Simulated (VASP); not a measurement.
# SnS2 (P-3m1) in VASP: single point with PBE

Aim: the single point of SnS2 with PBE.

Program: VASP 6.6.1. These are calculated values, not measurements. Logs are shortened: lines on timing, memory, paths and dates and some standing lists are left out, and cuts for length are marked.

**1. The cell of the first run**

Symmetry: P-3m1, No. 164, trigonal system. The conventional cell has a = 3.703 Å, b = 3.703 Å, c = 6.828 Å, α = 90.00°, β = 90.00°, γ = 120.00°. Sn (site symmetry -3m) has 6 S at 2.60 Å within 3.4 Å. Within 3.4 Å of S (site symmetry 3m) lie 3 Sn at 2.60 Å.

**2. Single point, PBE**

File INCAR:

```
SYSTEM = SnS2
PREC = Accurate
ENCUT = 520
EDIFF = 1E-6
ISMEAR = 0
SIGMA = 0.01
LREAL = Auto
LASPH = .TRUE.
NELM = 80
ALGO = Normal
ISIF = 2
LWAVE = .FALSE.
LCHARG = .FALSE.
GGA = PE
NBANDS = 180
```

File KPOINTS:

```
Automatic mesh
0
Gamma
  2 2 2
  0.5 0.5 0.5
```

File POSCAR:

```
SnS2
1.0
   -7.4062498280      0.0000000000     -6.8276762004
    3.7031249140      6.4140004978     -6.8276762004
    3.7031249140     -6.4140004978     -6.8276762004
Sn S
12 24
Direct
    0.8333333333      0.3333333333      0.8333333333
    0.5000000000      1.0000000000      0.5000000000
    0.6666666667      0.1666666667      0.1666666667
    0.1666666667      0.1666666667      0.6666666667
    0.6666666667      0.6666666667      0.6666666667
    0.3333333333      0.3333333333      0.3333333333
    0.0000000000      0.0000000000      0.0000000000
    0.8333333333      0.8333333333      0.3333333333
    0.5000000000      0.5000000000      0.0000000000
    0.3333333333      0.8333333333      0.8333333333
    1.0000000000      0.5000000000      0.5000000000
    0.1666666667      0.6666666667      0.1666666667
    0.7611833377      0.4278500044      0.5945166711
    0.4278500044      0.0945166711      0.2611833377
    0.5945166711      0.2611833377      0.9278500044
    0.0945166711      0.2611833377      0.4278500044
    0.5945166711      0.7611833377      0.4278500044
    0.2611833377      0.4278500044      0.0945166711
    0.9278500044      0.0945166711      0.7611833377
    0.7611833377      0.9278500044      0.0945166711
    0.4278500044      0.5945166711      0.7611833377
    0.2611833377      0.9278500044      0.5945166711
    0.9278500044      0.5945166711      0.2611833377
    0.0945166711      0.7611833377      0.9278500044
    0.4054833289      0.2388166623      0.5721499956
    0.0721499956      0.9054833289      0.2388166623
    0.2388166623      0.0721499956      0.9054833289
    0.7388166623      0.0721499956      0.4054833289
    0.2388166623      0.5721499956      0.4054833289
    0.9054833289      0.2388166623      0.0721499956
    0.5721499956      0.9054833289      0.7388166623
    0.4054833289      0.7388166623      0.0721499956
    0.0721499956      0.4054833289      0.7388166623
    0.9054833289      0.7388166623      0.5721499956
    0.5721499956      0.4054833289      0.2388166623
    0.7388166623      0.5721499956      0.9054833289
```

Potentials or basis: VASP PAW PBE potentials, release 64 (Sn_d, S).

Launch:

```bash
cat potpaw_PBE.64/Sn_d/POTCAR potpaw_PBE.64/S/POTCAR > POTCAR
mpirun -np 1 vasp_std > vasp.out
```

OUTCAR:

```text
SYSTEM = SnS2
   PREC = Accurate
   ENCUT = 520
   EDIFF = 1E-6
   ISMEAR = 0
   LREAL = Auto
   LASPH = .TRUE.
   NELM = 80
   ISIF = 2
   GGA = PE

 ion  position               nearest neighbor table
   1  0.833  0.333  0.833-  13 2.60  15 2.60  19 2.60  30 2.60  33 2.60  36 2.60   7 3.70  11 3.70
                             3 3.70   5 3.70   9 3.70   4 3.70
   2  0.500  0.000  0.500-  14 2.60  31 2.60  22 2.60  25 2.60  28 2.60  17 2.60   6 3.70  10 3.70
                             3 3.70   5 3.70   8 3.70   4 3.70
   3  0.667  0.167  0.167-  28 2.60  30 2.60  35 2.60  15 2.60  20 2.60  14 2.60   8 3.70   9 3.70
                             1 3.70   2 3.70   6 3.70   7 3.70
   4  0.167  0.167  0.667-  27 2.60  25 2.60  33 2.60  16 2.60  22 2.60  19 2.60  10 3.70  11 3.70
                             6 3.70   7 3.70   1 3.70   2 3.70
   5  0.667  0.667  0.667-  36 2.60  34 2.60  31 2.60  17 2.60  21 2.60  13 2.60   8 3.70   9 3.70
                             1 3.70   2 3.70  10 3.70  11 3.70
   6  0.333  0.333  0.333-  18 2.60  16 2.60  14 2.60  25 2.60  29 2.60  35 2.60   9 3.70  12 3.70
                             2 3.70   4 3.70  11 3.70   3 3.70
   7  0.000  0.000  0.000-  19 2.60  26 2.60  24 2.60  20 2.60  27 2.60  30 2.60   8 3.70  12 3.70
                             1 3.70   4 3.70  10 3.70   3 3.70
   8  0.833  0.833  0.333-  20 2.60  17 2.60  23 2.60  34 2.60  28 2.60  26 2.60   7 3.70  11 3.70
                             3 3.70   5 3.70   2 3.70  12 3.70
   9  0.500  0.500  0.000-  21 2.60  35 2.60  15 2.60  32 2.60  18 2.60  36 2.60   6 3.70  10 3.70
                             3 3.70   5 3.70   1 3.70  12 3.70
  10  0.333  0.833  0.833-  22 2.60  21 2.60  24 2.60  32 2.60  31 2.60  27 2.60   9 3.70  12 3.70
                             2 3.70   4 3.70   5 3.70   7 3.70
  11  0.000  0.500  0.500-  23 2.60  33 2.60  13 2.60  29 2.60  16 2.60  34 2.60   8 3.70  12 3.70
                             1 3.70   4 3.70   5 3.70   6 3.70
  12  0.167  0.667  0.167-  29 2.60  26 2.60  32 2.60  24 2.60  18 2.60  23 2.60  10 3.70  11 3.70
                             6 3.70   7 3.70   8 3.70   9 3.70
  13  0.761  0.428  0.595-   1 2.60   5 2.60  11 2.60
  14  0.428  0.095  0.261-   6 2.60   3 2.60   2 2.60
  15  0.595  0.261  0.928-   1 2.60   3 2.60   9 2.60
  16  0.095  0.261  0.428-   6 2.60   4 2.60  11 2.60
  17  0.595  0.761  0.428-   8 2.60   5 2.60   2 2.60
  18  0.261  0.428  0.095-   6 2.60  12 2.60   9 2.60
[... 16 lines left out ...]
  35  0.572  0.405  0.239-   3 2.60   6 2.60   9 2.60
  36  0.739  0.572  0.905-   5 2.60   1 2.60   9 2.60

  LATTYP: Found a trigonal (rhomboedric) cell.
 ALAT       =    10.0732169049
 COS(alpha) =     0.1891293092

  Lattice vectors:

 A1 = (  -7.4062498280,   0.0000000000,  -6.8276762004)
 A2 = (   3.7031249140,   6.4140004978,  -6.8276762004)
 A3 = (   3.7031249140,  -6.4140004978,  -6.8276762004)

Analysis of symmetry for initial positions (statically):
=====================================================================
 Subroutine PRICEL returns following result:

  LATTYP: Found a hexagonal cell.
 ALAT       =     3.7031249140
 C/A-ratio  =     1.8437607049

  Lattice vectors:

 A1 = (  -1.8515624570,  -3.2070002489,  -0.0000000007)
 A2 = (  -1.8515624570,   3.2070002489,  -0.0000000007)
 A3 = (   0.0000000000,   0.0000000000,  -6.8276762018)

  12 primitive cells build up your supercell.

 Routine SETGRP: Setting up the symmetry group for a
 trigonal (rhombohedral) supercell.

 Subroutine GETGRP returns: Found  6 space group operations
 (whereof  6 operations were pure point group operations)
 out of a pool of 12 trial point group operations.

The static configuration has the point symmetry S_6 .

Analysis of symmetry for dynamics (positions and initial velocities):
=====================================================================
 Subroutine PRICEL returns following result:

  LATTYP: Found a hexagonal cell.
 ALAT       =     3.7031249140
 C/A-ratio  =     1.8437607049

  Lattice vectors:

 A1 = (  -1.8515624570,  -3.2070002489,  -0.0000000007)
 A2 = (  -1.8515624570,   3.2070002489,  -0.0000000007)
 A3 = (   0.0000000000,   0.0000000000,  -6.8276762018)

  12 primitive cells build up your supercell.

 Routine SETGRP: Setting up the symmetry group for a
 trigonal (rhombohedral) supercell.

 Subroutine GETGRP returns: Found  6 space group operations
 (whereof  6 operations were pure point group operations)
 out of a pool of 12 trial point group operations.

The dynamic configuration has the point symmetry S_6 .

 Subroutine INISYM returns: Found  6 space group operations
 (whereof  6 operations are pure point group operations),
 and found    12 'primitive' translations

----------------------------------------------------------------------------------------

                                     Primitive cell

  volume of cell :      81.0850

  direct lattice vectors                    reciprocal lattice vectors
    -1.851562457 -3.207000249 -0.000000001    -0.270042200 -0.155908937 -0.000000000
    -1.851562457  3.207000249 -0.000000001    -0.270042200  0.155908937 -0.000000000
     0.000000000  0.000000000 -6.827676202     0.000000000  0.000000000 -0.146462716

  length of vectors
     3.703124914  3.703124914  6.827676202     0.311817874  0.311817874  0.146462716

  position of ions in fractional coordinates (direct lattice)
     0.000000000  0.000000000  0.999999999
     0.666666667  0.333333333  0.783550013
     0.333333333  0.666666667  0.216449986

  ion indices of the primitive-cell ions
   primitive index   ion index
                 1           1
                 2          13
                 3          36

----------------------------------------------------------------------------------------

 KPOINTS: Automatic mesh

Automatic generation of k-mesh.
 Grid dimensions read from file:
 generate k-points for:    2    2    2

 Generating k-lattice:

  Cartesian coordinates                     Fractional coordinates (reciprocal lattice)
    -0.045007033  0.000000000 -0.024410453     0.500000000  0.000000000  0.000000000
     0.022503517  0.038977234 -0.024410453     0.000000000  0.500000000 -0.000000000
     0.022503517 -0.038977234 -0.024410453     0.000000000 -0.000000000  0.500000000

  Length of vectors
     0.051200618  0.051200618  0.051200618

  Shift w.r.t. Gamma in fractional coordinates (k-lattice)
     0.500000000  0.500000000  0.500000000

 Subroutine IBZKPT returns following result:
 ===========================================

 Found      2 irreducible k-points:

 Following reciprocal coordinates:
            Coordinates               Weight
  0.250000  0.250000  0.250000      2.000000
 -0.250000  0.250000  0.250000      6.000000
   k-points           NKPTS =      2   k-points in BZ     NKDIM =      2   number of bands    NBANDS=    180
   number of dos      NEDOS =    301   number of ions     NIONS =     36
   total plane-waves  NPLWV = 512000
   dimension x,y,z NGX =    80 NGY =   80 NGZ =   80
   dimension x,y,z NGXF=   160 NGYF=  160 NGZF=  160
   ions per type =              12  24
   NGX,Y,Z   is equivalent  to a cutoff of  13.20, 13.20, 13.20 a.u.
   NGXF,Y,Z  is equivalent  to a cutoff of  26.41, 26.41, 26.41 a.u.
 SYSTEM =  SnS2
   PREC   = accura    normal or accurate (medium, high low for compatibility)
   ISTART =      0    job   : 0-new  1-cont  2-samecut
   ICHARG =      2    charge: 1-file 2-atom 10-const
   ISPIN  =      1    spin polarized calculation?
   LNONCOLLINEAR =      F non collinear calculations
   LSORBIT =      F    spin-orbit coupling
   LASPH  =      T    aspherical Exc in radial PAW
   ENCUT  =  520.0 eV  38.22 Ry    6.18 a.u.  18.73 18.73 18.73*2*pi/ulx,y,z
   NELM   =     80;   NELMIN=  2; NELMDL= -5     # of ELM steps
   EDIFF  = 0.1E-05   stopping-criterion for ELM
   LREAL  =      T    real-space projection
   EDIFFG = 0.1E-04   stopping-criterion for IOM
   NSW    =      0    number of steps for IOM
   IBRION =     -1    ionic relax: 0-MD 1-quasi-New 2-CG
   NFREE  =      0    steps in history (QN), initial steepest desc. (CG)
   ISIF   =      2    stress and relaxation
   ISYM   =      2    0-nonsym 1-usesym 2-fastsym
   POTIM  = 0.5000    time-step for ionic-motion
   TEBEG  =    0.0;   TEEND  =   0.0 temperature during run
   PSTRESS=    0.0 pullay stress
   NELECT =     312.0000    total number of electrons
   NUPDOWN=      -1.0000    fix difference up-down
   EMIN   =  10.00;   EMAX   =-10.00  energy-range for DOS
   EFERMI =   0.00;   METHOD = LEGACY
   ISMEAR =     0;   SIGMA  =   0.01  broadening in eV -4-tet -1-fermi 0-gaus
   EFERMI_NEDOS =   21; number of points for ismear=-14 and -15
   IALGO  =     38    algorithm
   IMIX   =      4    mixing-type and parameters
     AMIX     =   0.40;   BMIX     =  1.00
     AMIX_MAG =   1.60;   BMIX_MAG =  1.00
  volume/ion in A,a.u.               =      27.03       182.40
  Fermi-wavevector in a.u.,A,eV,Ry     =   1.120519  2.117474 17.082967  1.255563
  Thomas-Fermi vector in A             =   2.257166
   LORBIT       =      0    0 simple, 1 ext, 2 COOP (PROOUT), +10 PAW based schemes
   GGA     = PE    functional components
   LHFCALC =     F    Hartree Fock is set to
   AEXX    =    0.0000 exact exchange contribution
   IVDW    =     0    specifies the selected vdW correction
   LEPSILON=     F    determine dielectric tensor
   LRPA    =     F    only Hartree local field effects (RPA)
 non-spin polarized calculation
 Gauss-broadening in eV      SIGMA  =   0.01
  energy-cutoff  :      520.00
  volume of cell :      973.02
 maximum number of plane-waves:     26190
 NGX is ok and might be reduce to    80
   NGX = 37   NGY = 37   NGZ = 37

 number of electron     312.0000022 magnetization

 Free energy of the ion-electron system (eV)
  ---------------------------------------------------
  ext. energy  EPLUGINS =         0.00000000
  ---------------------------------------------------
  free energy    TOTEN  =      -158.70237279 eV

  energy without entropy =     -158.70237279  energy(sigma->0) =     -158.70237279

 E-fermi :   2.6590     XC(G=0):  -8.5779

 val. band max:        2.6051417392   @ k =  -0.2500   0.2500   0.2500
 cond. band min:       4.2249286642   @ k =   0.2500   0.2500   0.2500
 fundamental gap:      1.6197869250
 Fermi energy:         2.6590445972

 k-point     1 :       0.2500    0.2500    0.2500
  band No.  band energies     occupation
      1     -18.1422      2.00000
      2     -18.1422      2.00000
      3     -18.1422      2.00000
      4     -18.1064      2.00000
      5     -18.1064      2.00000
      6     -18.1064      2.00000
[... 160 lines left out ...]
    167       5.4793      0.00000
    168       5.4793      0.00000

 k-point     2 :      -0.2500    0.2500    0.2500
  band No.  band energies     occupation
      1     -18.1282      2.00000
      2     -18.1282      2.00000
      3     -18.1281      2.00000
      4     -18.1281      2.00000
      5     -18.1262      2.00000
      6     -18.1262      2.00000
[... 160 lines left out ...]
    167       5.4590      0.00000
    168       5.6205      0.00000
 [bands above 168 left out]

------------------------ aborting loop because EDIFF is reached ----------------------------------------

  FORCE on cell =-STRESS in cart. coord.  units (eV):
  Direction    XX          YY          ZZ          XY          YZ          ZX
  --------------------------------------------------------------------------------------
  -------------------------------------------------------------------------------------
  Total       -0.6858313     -0.6858313     -0.3257125     -0.0000001     -0.0000000      0.0000000
  in kB       -1.1292922     -1.1292922     -0.5363194     -0.0000001     -0.0000000      0.0000000
  external PRESSURE =      -0.9316346 kB  Pullay stress =       0.0000000 kB

 VOLUME and BASIS-vectors are now :
 -----------------------------------------------------------------------------
  energy-cutoff  :      520.00
  volume of cell :      973.02
      direct lattice vectors                 reciprocal lattice vectors
    -7.406249828  0.000000000 -6.827676200    -0.090014067  0.000000000 -0.048820905
     3.703124914  6.414000498 -6.827676200     0.045007033  0.077954469 -0.048820905
     3.703124914 -6.414000498 -6.827676200     0.045007033 -0.077954469 -0.048820905

 POSITION                                       TOTAL-FORCE (eV/Angst)
 -----------------------------------------------------------------------------------
     -1.85156     -3.20700    -13.65535         0.000000      0.000000     -0.000000
     -1.85156     -3.20700     -6.82768         0.000000      0.000000     -0.000000
     -3.70312      0.00000     -6.82768         0.000000      0.000000     -0.000000
      1.85156     -3.20700     -6.82768         0.000000      0.000000     -0.000000
      0.00000      0.00000    -13.65535         0.000000      0.000000     -0.000000
      0.00000      0.00000     -6.82768         0.000000      0.000000     -0.000000
[... 28 lines left out ...]
     -1.85156      1.06900     -8.30553        -0.000000      0.000000      0.007563
     -0.00000     -2.13800    -15.13320        -0.000000      0.000000      0.007563
 -----------------------------------------------------------------------------------
    total drift:                               -0.000000      0.000000      0.000000

  FREE ENERGIE OF THE ION-ELECTRON SYSTEM (eV)
  ---------------------------------------------------
  free  energy   TOTEN  =      -158.7023727900 eV

  energy  without entropy=     -158.7023727900  energy(sigma->0) =     -158.70237279
```

It took 17 min on 1 thread of Intel Xeon 8259CL, shared host; peak memory 1.1 GiB.

What came out:

```yaml
Free_energy: -158.7024 eV
Pressure: -0.1 GPa
Largest_force: 0.008 eV/Å
Band_gap_on_the_k_mesh: 1.62 eV
```

Forces on the atoms (eV/Å):
```
Sn   0.000  0.000  0.000
Sn   0.000  0.000  0.000
Sn   0.000  0.000  0.000
Sn   0.000  0.000  0.000
Sn   0.000  0.000  0.000
Sn   0.000  0.000  0.000
Sn   0.000  0.000  0.000
Sn   0.000  0.000  0.000
Sn   0.000  0.000  0.000
Sn   0.000  0.000  0.000
Sn   0.000  0.000  0.000
Sn   0.000  0.000  0.000
S    0.000  0.000 -0.008
S    0.000  0.000 -0.008
S    0.000  0.000 -0.008
S    0.000  0.000 -0.008
S    0.000  0.000 -0.008
S    0.000  0.000 -0.008
S    0.000  0.000 -0.008
S    0.000  0.000 -0.008
S    0.000  0.000 -0.008
S    0.000  0.000 -0.008
S    0.000  0.000 -0.008
S    0.000  0.000 -0.008
S    0.000  0.000  0.008
S    0.000  0.000  0.008
S    0.000  0.000  0.008
S    0.000  0.000  0.008
S    0.000  0.000  0.008
S    0.000  0.000  0.008
S    0.000  0.000  0.008
S    0.000  0.000  0.008
S    0.000  0.000  0.008
S    0.000  0.000  0.008
S    0.000  0.000  0.008
S    0.000  0.000  0.008
```

Caveat: spin-orbit coupling is left out, which moves the levels of the heavy elements; a shifted mesh leaves out Γ, where band edges can lie.
